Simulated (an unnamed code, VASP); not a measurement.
# W2Se in VASP and in the unnamed code

Contents of POSCAR:

```
W2Se
1.0
    0.0000000000      3.4604430000      3.4604430000
    3.4604430000      0.0000000000      3.4604430000
    3.4604430000      3.4604430000      0.0000000000
W Se
2 1
Direct
    0.2500000000      0.2500000000      0.2500000000
    0.7500000000      0.7500000000      0.7500000000
    0.0000000000      0.0000000000      0.0000000000
```

Contents of INCAR.step1:

```
PREC     = Accurate       # precision mode
ENCUT    = 550            # plane-wave cutoff, eV
ISMEAR   = -1             # smearing method
SIGMA    = 0.0338         # smearing width, eV
LREAL    = False          # projectors in reciprocal space
LASPH    = True           # aspherical terms in the spheres
NELM     = 120            # most SCF steps
NBANDS   = 24             # bands
GGA      = PE             # functional
ALGO     = Normal         # electronic algorithm
EDIFF    = 1E-5           # SCF threshold, eV
LWAVE    = True           # write WAVECAR
LCHARG   = False          # write CHGCAR
GGA_COMPAT= False
```

File INCAR.step2:

```
PREC     = Accurate       # precision mode
ENCUT    = 550            # plane-wave cutoff, eV
EDIFF    = 1E-6           # SCF threshold, eV
ISMEAR   = -1             # smearing method
SIGMA    = 0.0338         # smearing width, eV
LREAL    = False          # projectors in reciprocal space
LASPH    = True           # aspherical terms in the spheres
NELM     = 120            # most SCF steps
ALGO     = Normal         # electronic algorithm
ISIF     = 2              # what is computed and relaxed
LWAVE    = False          # write WAVECAR
LCHARG   = False          # write CHGCAR
METAGGA  = R2SCAN         # meta-GGA
LMIXTAU  = True         
NBANDS   = 24             # bands
ISTART   = 1            
GGA_COMPAT= False
```

Contents of KPOINTS:

```
regular mesh
0
Gamma
  9 9 9
```

Input for the unnamed code:

```yaml
crystal:
  lattice:
    - [0.0, 3.460443, 3.460443]
    - [3.460443, 0.0, 3.460443]
    - [3.460443, 3.460443, 0.0]
  atoms:
    - { symbol: W, position: [0.25, 0.25, 0.25] }
    - { symbol: W, position: [0.75, 0.75, 0.75] }
    - { symbol: Se, position: [0.0, 0.0, 0.0] }
  symmetry: { tolerance: 0.0003 }
kpoints:
  mp_grid: { grid: [9, 9, 9], shift: [0, 0, 0] }
  band_path:
    path:
      - [0.0, 0.0, 0.0]
      - [0.5, 0.0, 0.5]
      - [0.625, 0.25, 0.625]
      - [0.375, 0.375, 0.75]
      - [0.0, 0.0, 0.0]
      - [0.5, 0.5, 0.5]
      - [0.5, 0.25, 0.75]
      - [0.5, 0.0, 0.5]
    npoints: 8
magnetization:
  spin_polarized: false
scf:
  occupations: { method: fermi_dirac, width: 0.0338 }
  lower_state_search: "off"
  max_iter: 200
hamiltonian:
  pseudopotentials: { kind: paw }
  xc: r2scan
basis:
  ecutwfc: 500
  fft_grid_basis: typed
output:
  forces: true
  stress: true
  eigenvalues: true
  bader: true
  populations: true
  elf: true
  write_potential: true
  volumetric_format: npy
  dos:
    e_range: [-12, 8]
    de: 0.05
    projected: { site_lists: { Se: [Se], W: [W] } }
checkpoint:
  read: saved_state
```

Alike in both runs: task single point; functional r2SCAN; k mesh 9 × 9 × 9; occupations fermi-dirac, width 0.0338 eV; no spin polarisation.

```csv
,VASP,unnamed code
version,VASP 6.6.1,unnamed code
potentials or method,"VASP PAW PBE potentials, release 64 (W_sv, Se)",PAW plane waves
plane-wave cutoff (eV),550,500
valence electrons in the cell,34,44
```

The unnamed code gave:

```
pressure (GPa) : -31.3
```

Task: Estimate VASP's values.

Result: Pressure (GPa): -31.2.

VASP's potentials were made for PBE, not for r2SCAN. Both programs put the cell under strong tension, so it lies far from rest at this level. VASP's potentials hold 34 valence electrons a cell and the unnamed code's 44, so a difference there can come from the potentials and not from the codes.

Spin-orbit coupling is off throughout.
